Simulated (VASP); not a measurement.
**BAs (gw): single point with PBEsol**

Crystal: BAs (gw).

```
B As
1.0
    -0.01953    2.38818    2.38818
     2.38818   -0.01953    2.38818
     2.38818    2.38818   -0.01953
B As
1 1
Direct
  0.99963 0.99963 0.99963
  0.25037 0.25037 0.25037
```

```json
{
 "Program": "VASP 6.6.1",
 "Task": "single point",
 "Functional": "PBEsol",
 "Potentials or basis": "VASP PAW PBE potentials, release 64 (B, As)",
 "Cutoff": "500 eV",
 "k mesh": "6 × 6 × 6",
 "Occupations": "gaussian, width 0.01 eV",
 "Spin": "no spin polarisation"
}
```

```yaml
Pressure: -1.5 GPa
Band_gap_on_the_k_mesh: 1.12 eV, indirect (least direct gap 3.10 eV)
```

Forces on the atoms (eV/Å):
```
B   -0.001 -0.001 -0.001
As   0.001  0.001  0.001
```

Stress tensor (GPa, compression positive):
```
-1.51  1.18  1.18
 1.18 -1.51  1.18
 1.18  1.18 -1.51
```

Levels at points of the mesh, in eV from the valence-band top:
```
           k point  band 2  band 3  band 4  band 5  band 6  band 7
(0.00, 0.00, 0.00)   -0.09   -0.09    0.00    3.10    3.10    3.26
(0.50, 0.00, 0.00)   -8.81   -1.86   -1.83    2.57    4.62    4.72
(0.50, 0.50, 0.00)   -8.53   -4.18   -4.06    1.19    1.36   11.13
(0.50, 0.50, 0.50)   -8.80   -1.95   -1.95    2.36    4.58    4.58
```

Run time: 9.8 s on 1 thread of Intel(R) Xeon(R) Platinum 8375C CPU @ 2.90GHz (Ice Lake), with other jobs on the host, peak memory 0.16 GiB.

Caveat: the PAW data sets were made with another functional, which shifts forces and pressure a little. A k mesh can miss the band edges.
